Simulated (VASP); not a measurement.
# ZrHCl4 (P4/mmm) in VASP: notebook, part 3 of 3

VASP 6.6.1. The steps go on from the part before.

**5. Relaxation of cell and atoms, PBE**

This run uses another cell than the first one, of 27.85 Å³/atom.

Contents of INCAR:

```
PREC = Accurate ; ENCUT = 600
EDIFF = 1E-7 ; ISMEAR = 0
SIGMA = 0.1 ; LREAL = F
LASPH = T ; NELM = 60
ALGO = Normal ; ISIF = 3
LWAVE = F ; LCHARG = F
GGA = PE ; IBRION = 2
NSW = 90 ; EDIFFG = -0.04
```

Contents of KPOINTS:

```
Automatic mesh
0
Gamma
  4 4 4
```

Contents of POSCAR:

```
ZrHCl4
1.0
    4.8922848400      0.0000000000      0.0000000000
    0.0000000000      4.8922848400      0.0000000000
    0.0000000000      0.0000000000      6.9815367700
Zr H Cl
1 1 4
Direct
    0.0000000000      0.0000000000      0.0000000000
    0.5000000000      0.5000000000      0.5000000000
    0.5000000000      0.0000000000      0.7628759100
    0.0000000000      0.5000000000      0.2371240900
    0.5000000000      0.0000000000      0.2371240900
    0.0000000000      0.5000000000      0.7628759100
```

Run with:

```sh
$ cat potpaw_PBE.64/Zr_sv/POTCAR potpaw_PBE.64/H/POTCAR potpaw_PBE.64/Cl/POTCAR > POTCAR
$ mpirun -np 1 vasp_std > vasp.out
```

Run time: 8.3 min. Hardware: 1 thread of Intel Xeon Platinum 8259CL at 2.50GHz (Skylake/Cascade Lake), shared host; peak memory 0.35 GiB.

Results (log left out):

```
Free energy                           : -23.8453 eV
Relaxed volume                        : 20.90 Å³/atom
Relaxed cell                          : a = 4.373 Å, b = 4.373 Å, c = 6.558 Å, α = 90.00°, β = 90.00°, γ = 90.00°
Space group after relaxing (to 0.1 Å) : P4/mmm (No. 123)
Energy gained by relaxing             : 308.1 meV/atom
Ionic steps                           : 7
Pressure after relaxing               : -0.2 GPa
Largest force after relaxing          : 0.012 eV/Å
Band gap on the k mesh                : zero (an odd number of electrons rules out a gap without spin polarisation)
```

Forces in eV/Å, atoms in the order of the input:
```
Zr   0.000  0.000  0.000
H    0.000  0.000  0.000
Cl   0.000  0.000 -0.012
Cl   0.000  0.000  0.012
Cl   0.000  0.000  0.012
Cl   0.000  0.000 -0.012
```

Stress tensor (GPa, compression positive):
```
-0.14  0.00  0.00
 0.00 -0.14  0.00
 0.00  0.00 -0.26
```

The path:
| step | energy change (eV) | largest force (eV/Å) | pressure (GPa) | volume (Å³) |
| --- | --- | --- | --- | --- |
| 1 | 0.0000 | 1.0525 | -9.69 | 167.10 |
| 2 | -1.8038 | 0.0487 | -1.85 | 129.56 |
| 3 | -1.8278 | 0.2441 | -0.14 | 126.09 |
| 4 | -1.8273 | 0.2892 | 0.26 | 125.35 |
| 5 | -1.8476 | 0.0725 | 0.31 | 124.67 |
| 6 | -1.8476 | 0.0695 | 0.31 | 124.66 |
| 7 | -1.8486 | 0.0116 | -0.18 | 125.42 |

Final structure:
```
Zr H Cl
1.0
     4.37336    0.00000    0.00000
     0.00000    4.37336    0.00000
     0.00000    0.00000    6.55752
Zr H Cl
1 1 4
Cartesian
  0.0000 0.0000 0.0000
  2.1867 2.1867 3.2788
  2.1867 0.0000 5.0409
  0.0000 2.1867 1.5167
  2.1867 0.0000 1.5167
  0.0000 2.1867 5.0409
```

Levels at points of the mesh, in eV from the Fermi level:
```csv
k point,band 16,band 17,band 18,band 19,band 20,band 21,band 22,band 23,band 24
"(0.00, 0.00, 0.00)",-1.97,-1.97,-1.81,-1.81,-1.55,-0.66,0.46,0.88,3.17
"(0.50, 0.00, 0.00)",-3.71,-2.98,-2.76,-2.49,-1.96,0.22,0.42,1.31,2.30
"(0.50, 0.50, 0.00)",-2.53,-2.53,-1.83,-1.15,-0.82,-0.80,0.63,1.99,2.06
"(0.00, 0.00, 0.50)",-2.26,-1.91,-1.91,-1.90,-1.90,0.29,0.47,0.54,3.15
"(0.50, 0.00, 0.50)",-3.62,-3.37,-3.23,-2.89,-2.85,0.48,0.58,1.38,2.16
"(0.50, 0.50, 0.50)",-3.29,-3.29,-1.87,-1.10,-0.89,0.10,0.68,1.22,1.89
```

Caveat: the volume moved by over 15 % at a fixed basis, so the end points are rough; an odd number of electrons without spin polarisation forces a metal; a magnetic or distorted state may lie lower.

**6. Relaxation of cell and atoms, PBE**

Contents of INCAR:

```
ALGO     = Normal         # electronic algorithm
EDIFF    = 1E-7           # SCF threshold, eV
EDIFFG   = -0.01          # ionic threshold
ENCUT    = 600            # plane-wave cutoff, eV
GGA      = PE             # functional
IBRION   = 2              # ionic algorithm
ISIF     = 3              # what is computed and relaxed
ISMEAR   = 0              # smearing method
LASPH    = True           # aspherical terms in the spheres
LCHARG   = False          # write CHGCAR
LREAL    = False          # projectors in reciprocal space
LWAVE    = False          # write WAVECAR
NELM     = 100            # most SCF steps
NSW      = 100            # ionic steps
PREC     = Accurate       # precision mode
SIGMA    = 0.1            # smearing width, eV
```

Contents of KPOINTS:

```
k-points
0
Gamma
  8 8 6
```

Contents of POSCAR:

```
ZrHCl4
1.0
    4.3673932272      0.0000000000      0.0000000000
    0.0000000000      4.3673932272      0.0000000000
    0.0000000000      0.0000000000      6.5109108541
Zr H Cl
1 1 4
Direct
    0.0000000000      0.0000000000      0.0000000000
    0.5000000000      0.5000000000      0.5000000000
    0.5000000000      0.0000000000      0.7668091453
    0.0000000000      0.5000000000      0.2331908547
    0.5000000000      0.0000000000      0.2331908547
    0.0000000000      0.5000000000      0.7668091453
```

Potentials or basis: VASP PAW PBE potentials, release 64 (Zr_sv, H, Cl).

Run with:

```sh
$ cat potpaw_PBE.64/Zr_sv/POTCAR potpaw_PBE.64/H/POTCAR potpaw_PBE.64/Cl/POTCAR > POTCAR
$ mpirun -np 1 vasp_std > vasp.out
```

It took 5.9 min on 1 thread of Intel Xeon Platinum 8259CL at 2.50GHz (Skylake/Cascade Lake), shared host; peak memory 0.4 GiB.

It converged, with:

```
Free energy                           : -23.8493 eV
Relaxed volume                        : 20.69 Å³/atom
Relaxed cell                          : a = 4.368 Å, b = 4.368 Å, c = 6.507 Å, α = 90.00°, β = 90.00°, γ = 90.00°
Space group after relaxing (to 0.1 Å) : P4/mmm (No. 123)
Energy gained by relaxing             : 0.0 meV/atom
Ionic steps                           : 2
Pressure after relaxing               : 0.0 GPa
Largest force after relaxing          : 0.006 eV/Å
Band gap on the k mesh                : zero (an odd number of electrons rules out a gap without spin polarisation)
```

Forces on the atoms (eV/Å):
```
Zr   0.000  0.000  0.000
H    0.000  0.000  0.000
Cl   0.000  0.000  0.006
Cl   0.000  0.000 -0.006
Cl   0.000  0.000 -0.006
Cl   0.000  0.000  0.006
```

Final structure:
```
CELL_PARAMETERS angstrom
4.36767 0.00000 0.00000
0.00000 4.36767 0.00000
0.00000 0.00000 6.50705
ATOMIC_POSITIONS crystal
Zr 0.00000 0.00000 0.00000
H 0.50000 0.50000 0.50000
Cl 0.50000 0.00000 0.76698
Cl 0.00000 0.50000 0.23302
Cl 0.50000 0.00000 0.23302
Cl 0.00000 0.50000 0.76698
```

Levels at points of the mesh, in eV from the Fermi level:
| k point | band 16 | band 17 | band 18 | band 19 | band 20 | band 21 | band 22 | band 23 | band 24 |
| --- | --- | --- | --- | --- | --- | --- | --- | --- | --- |
| (0.00, 0.00, 0.00) | -2.04 | -2.04 | -1.88 | -1.88 | -1.59 | -0.73 | 0.41 | 0.83 | 3.13 |
| (0.50, 0.00, 0.00) | -3.78 | -3.05 | -2.83 | -2.54 | -2.00 | 0.19 | 0.37 | 1.25 | 2.27 |
| (0.50, 0.50, 0.00) | -2.57 | -2.57 | -1.88 | -1.22 | -0.88 | -0.88 | 0.59 | 1.97 | 2.03 |
| (0.00, 0.00, 0.50) | -2.36 | -1.99 | -1.99 | -1.96 | -1.96 | 0.22 | 0.42 | 0.49 | 3.10 |
| (0.50, 0.00, 0.50) | -3.69 | -3.44 | -3.32 | -2.98 | -2.96 | 0.43 | 0.55 | 1.33 | 2.13 |
| (0.50, 0.50, 0.50) | -3.40 | -3.39 | -1.94 | -1.16 | -0.96 | 0.07 | 0.64 | 1.17 | 1.85 |

Caveat: an odd number of electrons without spin polarisation forces a metal; a magnetic or distorted state may lie lower.

**7. Overview**

| task | cell | k mesh | cutoff (eV) | gap on the mesh (eV) | pressure (GPa) | relaxed volume (Å³/atom) | largest force (eV/Å) |
| --- | --- | --- | --- | --- | --- | --- | --- |
| single point | a = 4.367, b = 4.367, c = 6.511 Å, 6 atoms, atomic positions A | 4 × 4 × 4 | 520 | none | -0.1 | - | 0.01 |
| single point | a = 4.892, b = 4.892, c = 6.982 Å, 6 atoms, atomic positions B | 4 × 4 × 4 | 520 | none | -9.7 | - | 1.05 |
| single point | a = 4.369, b = 4.369, c = 6.518 Å, 6 atoms, atomic positions C | 8 × 8 × 6 | 520 | none | -0.1 | - | - |
| relaxation of cell and atoms | relaxed from a = 4.892, b = 4.892, c = 6.982 Å, 6 atoms, atomic positions B | 4 × 4 × 4 | 600 | none | -0.2 | 20.90 | 0.01 |
| relaxation of cell and atoms | relaxed from a = 4.367, b = 4.367, c = 6.511 Å, 6 atoms, atomic positions A | 8 × 8 × 6 | 600 | none | 0.0 | 20.69 | 0.01 |

Alike in all rows: level PBE; potentials or basis VASP PAW PBE potentials, release 64 (Zr_sv, H, Cl); no spin polarisation; smearing gaussian 0.1 eV.

Caveats: an odd number of electrons without spin polarisation forces a metal; a magnetic or distorted state may lie lower; the cell stands under tension (at least some runs); the volume moved by over 15 % at a fixed basis, so the end points are rough (at least some runs).

Absolute energies hang on the potentials; compare differences alone.
